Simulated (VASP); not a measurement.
# InAs (F-43m) in VASP: further runs, part 2 of 2

VASP 6.6.1.

## Step 3: Relaxation of volume and atoms at fixed shape, PBEsol

This run uses another cell than the first one, of 28.20 Å³/atom.

Input file INCAR:

```
SYSTEM = InAs
  PREC = Accurate
  ENCUT = 600
  EDIFF = 1E-6
  ISMEAR = -1
  SIGMA = 0.05
  LREAL = Auto
  LASPH = .True.
  NELM = 100
  ALGO = Normal
  ISIF = 8
  LWAVE = .False.
  LCHARG = .False.
  GGA = PS
  IBRION = 2
  NSW = 100
  EDIFFG = -0.03
  LUSENCCL = .False.
```

Input file KPOINTS:

```
Automatic mesh
0
Gamma
  1 1 1
  0.5 0.5 0.5
```

Input file POSCAR:

```
InAs
1.0
   12.1746750000      0.0000000000      0.0000000000
    0.0000000000     12.1746750000      0.0000000000
    0.0000000000      0.0000000000     12.1746750000
In As
32 32
Direct
    0.0000000000      0.0000000000      0.0000000000
    0.0000000000      0.0000000000      0.5000000000
    0.0000000000      0.5000000000      0.0000000000
    0.0000000000      0.5000000000      0.5000000000
    0.5000000000      0.0000000000      0.0000000000
    0.5000000000      0.0000000000      0.5000000000
    0.5000000000      0.5000000000      0.0000000000
    0.5000000000      0.5000000000      0.5000000000
    0.2500000000      0.2500000000      0.0000000000
    0.2500000000      0.2500000000      0.5000000000
    0.2500000000      0.7500000000      0.0000000000
    0.2500000000      0.7500000000      0.5000000000
    0.7500000000      0.2500000000      0.0000000000
    0.7500000000      0.2500000000      0.5000000000
    0.7500000000      0.7500000000      0.0000000000
    0.7500000000      0.7500000000      0.5000000000
    0.2500000000      0.0000000000      0.2500000000
    0.2500000000      0.0000000000      0.7500000000
    0.2500000000      0.5000000000      0.2500000000
    0.2500000000      0.5000000000      0.7500000000
    0.7500000000      0.0000000000      0.2500000000
    0.7500000000      0.0000000000      0.7500000000
    0.7500000000      0.5000000000      0.2500000000
    0.7500000000      0.5000000000      0.7500000000
    0.0000000000      0.2500000000      0.2500000000
    0.0000000000      0.2500000000      0.7500000000
    0.0000000000      0.7500000000      0.2500000000
    0.0000000000      0.7500000000      0.7500000000
    0.5000000000      0.2500000000      0.2500000000
    0.5000000000      0.2500000000      0.7500000000
    0.5000000000      0.7500000000      0.2500000000
    0.5000000000      0.7500000000      0.7500000000
    0.1250000000      0.1250000000      0.1250000000
    0.1250000000      0.1250000000      0.6250000000
    0.1250000000      0.6250000000      0.1250000000
    0.1250000000      0.6250000000      0.6250000000
    0.6250000000      0.1250000000      0.1250000000
    0.6250000000      0.1250000000      0.6250000000
    0.6250000000      0.6250000000      0.1250000000
    0.6250000000      0.6250000000      0.6250000000
    0.3750000000      0.3750000000      0.1250000000
    0.3750000000      0.3750000000      0.6250000000
    0.3750000000      0.8750000000      0.1250000000
    0.3750000000      0.8750000000      0.6250000000
    0.8750000000      0.3750000000      0.1250000000
    0.8750000000      0.3750000000      0.6250000000
    0.8750000000      0.8750000000      0.1250000000
    0.8750000000      0.8750000000      0.6250000000
    0.3750000000      0.1250000000      0.3750000000
    0.3750000000      0.1250000000      0.8750000000
    0.3750000000      0.6250000000      0.3750000000
    0.3750000000      0.6250000000      0.8750000000
    0.8750000000      0.1250000000      0.3750000000
    0.8750000000      0.1250000000      0.8750000000
    0.8750000000      0.6250000000      0.3750000000
    0.8750000000      0.6250000000      0.8750000000
    0.1250000000      0.3750000000      0.3750000000
    0.1250000000      0.3750000000      0.8750000000
    0.1250000000      0.8750000000      0.3750000000
    0.1250000000      0.8750000000      0.8750000000
    0.6250000000      0.3750000000      0.3750000000
    0.6250000000      0.3750000000      0.8750000000
    0.6250000000      0.8750000000      0.3750000000
    0.6250000000      0.8750000000      0.8750000000
```

Potentials or basis: VASP PAW PBE potentials, release 64 (In_d, As).

Started as:

```bash
$ cat potpaw_PBE.64/In_d/POTCAR potpaw_PBE.64/As/POTCAR > POTCAR
$ mpirun -np 1 vasp_std > vasp.out
```

OUTCAR:

```text
SYSTEM = InAs
   PREC = Accurate
   ENCUT = 600
   EDIFF = 1E-6
   ISMEAR = -1
   LREAL = Auto
   LASPH = .True.
   NELM = 100
   ISIF = 8
   GGA = PS
   IBRION = 2
   NSW = 100
   EDIFFG = -0.03

 ion  position               nearest neighbor table
   1  0.000  0.000  0.000-  33 2.64  47 2.64  54 2.64  60 2.64
   2  0.000  0.000  0.500-  34 2.64  48 2.64  53 2.64  59 2.64
   3  0.000  0.500  0.000-  35 2.64  45 2.64  56 2.64  58 2.64
   4  0.000  0.500  0.500-  36 2.64  46 2.64  55 2.64  57 2.64
   5  0.500  0.000  0.000-  37 2.64  43 2.64  50 2.64  64 2.64
   6  0.500  0.000  0.500-  38 2.64  44 2.64  49 2.64  63 2.64
[... 56 lines left out ...]
  63  0.625  0.875  0.375-   6 2.64  16 2.64  21 2.64  31 2.64
[... 609 lines left out ...]
  external PRESSURE =      -1.4798585 kB  Pullay stress =       0.0000000 kB

 VOLUME and BASIS-vectors are now :
 -----------------------------------------------------------------------------
  energy-cutoff  :      600.00
  volume of cell :     1816.45
      direct lattice vectors                 reciprocal lattice vectors
    12.201348999  0.000000000  0.000000000     0.081958151  0.000000000  0.000000000
     0.000000000 12.201348999  0.000000000     0.000000000  0.081958151  0.000000000
     0.000000000  0.000000000 12.201348999     0.000000000  0.000000000  0.081958151

 POSITION                                       TOTAL-FORCE (eV/Angst)
 -----------------------------------------------------------------------------------
      0.00000     12.20135      0.00000         0.000000     -0.000000      0.000000
      0.00000     12.20135      6.10067         0.000000     -0.000000      0.000000
      0.00000      6.10067      0.00000         0.000000     -0.000000      0.000000
      0.00000      6.10067      6.10067         0.000000     -0.000000      0.000000
      6.10067     12.20135      0.00000         0.000000     -0.000000      0.000000
      6.10067     12.20135      6.10067         0.000000     -0.000000      0.000000
[... 56 lines left out ...]
      7.62584     10.67618      4.57551        -0.000000     -0.000000      0.000000
      7.62584     10.67618     10.67618        -0.000000      0.000000     -0.000000
 -----------------------------------------------------------------------------------
    total drift:                               -0.000001     -0.000001      0.000000

  FREE ENERGIE OF THE ION-ELECTRON SYSTEM (eV)
  ---------------------------------------------------
  free  energy   TOTEN  =      -267.5518553766 eV

  energy  without entropy=     -267.5518524471  energy(sigma->0) =     -267.55185391

 reached required accuracy - stopping structural energy minimisation
```

OSZICAR:

```text
N       E                     dE             d eps       ncg     rms          rms(c)
DAV:   1     0.701854437390E+04    0.70185E+04   -0.25615E+05   690   0.205E+03
DAV:   2     0.111624135411E+04   -0.59023E+04   -0.57917E+04   690   0.553E+02
DAV:   3    -0.125596764300E+03   -0.12418E+04   -0.11656E+04   730   0.246E+02
[... 25 lines left out ...]
DAV:  12    -0.267551849971E+03    0.18670E-04   -0.12419E-04  1020   0.324E-02    0.396E-02
DAV:  13    -0.267551848180E+03    0.17913E-05   -0.54483E-06   652   0.871E-03    0.718E-02
DAV:  14    -0.267551852004E+03   -0.38243E-05   -0.26263E-06   514   0.615E-03    0.259E-02
DAV:  15    -0.267551855456E+03   -0.34511E-05   -0.33075E-06   497   0.650E-03    0.196E-02
DAV:  16    -0.267551855377E+03    0.78890E-07   -0.69783E-07   393   0.325E-03
   2 F= -.26755186E+03 E0= -.26755185E+03  d E =-.497596E-02
```

It took 5 min on 1 × NVIDIA H100 80GB with 1 thread of AMD EPYC 7R13 (Zen 3), shared host; peak memory 2.5 GiB.

Results:

```yaml
Free_energy: -267.5519 eV
Relaxed_volume: 28.38 Å³/atom
Relaxed_cell: a = 12.201 Å, b = 12.201 Å, c = 12.201 Å, α = 90.00°, β = 90.00°, γ = 90.00°
Space_group_after_relaxing_to_0.1_Å: F-43m (No. 216)
Energy_gained_by_relaxing: 0.1 meV/atom
Ionic_steps: 2
Pressure_after_relaxing: -0.1 GPa
Band_gap_on_the_k_mesh: 1.64 eV
```

Step by step:
| step | energy change (eV) | largest force (eV/Å) | pressure (GPa) | volume (Å³) |
| --- | --- | --- | --- | --- |
| 1 | 0.0000 | 0.0000 | 0.26 | 1804.56 |
| 2 | -0.0050 | 0.0000 | -0.15 | 1816.45 |

Final structure:
```
In As
1.0
    12.20135    0.00000    0.00000
     0.00000   12.20135    0.00000
     0.00000    0.00000   12.20135
In As
32 32
Direct
  0.00000 0.00000 0.00000
  0.00000 0.00000 0.50000
  0.00000 0.50000 0.00000
  0.00000 0.50000 0.50000
  0.50000 0.00000 0.00000
  0.50000 0.00000 0.50000
  0.50000 0.50000 0.00000
  0.50000 0.50000 0.50000
  0.25000 0.25000 0.00000
  0.25000 0.25000 0.50000
  0.25000 0.75000 0.00000
  0.25000 0.75000 0.50000
  0.75000 0.25000 0.00000
  0.75000 0.25000 0.50000
  0.75000 0.75000 0.00000
  0.75000 0.75000 0.50000
  0.25000 0.00000 0.25000
  0.25000 0.00000 0.75000
  0.25000 0.50000 0.25000
  0.25000 0.50000 0.75000
  0.75000 0.00000 0.25000
  0.75000 0.00000 0.75000
  0.75000 0.50000 0.25000
  0.75000 0.50000 0.75000
  0.00000 0.25000 0.25000
  0.00000 0.25000 0.75000
  0.00000 0.75000 0.25000
  0.00000 0.75000 0.75000
  0.50000 0.25000 0.25000
  0.50000 0.25000 0.75000
  0.50000 0.75000 0.25000
  0.50000 0.75000 0.75000
  0.12500 0.12500 0.12500
  0.12500 0.12500 0.62500
  0.12500 0.62500 0.12500
  0.12500 0.62500 0.62500
  0.62500 0.12500 0.12500
  0.62500 0.12500 0.62500
  0.62500 0.62500 0.12500
  0.62500 0.62500 0.62500
  0.37500 0.37500 0.12500
  0.37500 0.37500 0.62500
  0.37500 0.87500 0.12500
  0.37500 0.87500 0.62500
  0.87500 0.37500 0.12500
  0.87500 0.37500 0.62500
  0.87500 0.87500 0.12500
  0.87500 0.87500 0.62500
  0.37500 0.12500 0.37500
  0.37500 0.12500 0.87500
  0.37500 0.62500 0.37500
  0.37500 0.62500 0.87500
  0.87500 0.12500 0.37500
  0.87500 0.12500 0.87500
  0.87500 0.62500 0.37500
  0.87500 0.62500 0.87500
  0.12500 0.37500 0.37500
  0.12500 0.37500 0.87500
  0.12500 0.87500 0.37500
  0.12500 0.87500 0.87500
  0.62500 0.37500 0.37500
  0.62500 0.37500 0.87500
  0.62500 0.87500 0.37500
  0.62500 0.87500 0.87500
```

Levels at points of the mesh, in eV from the valence-band top:
```tsv
k point	band 286	band 287	band 288	band 289	band 290	band 291
(0.50, 0.50, 0.50)	0.00	0.00	0.00	1.64	1.64	1.64
```

Caveat: the PAW data sets were made with another functional, which shifts forces and pressure a little; spin-orbit coupling is left out, which moves the levels of the heavy elements; a shifted mesh leaves out Γ, where band edges can lie. A k mesh can miss the band edges.
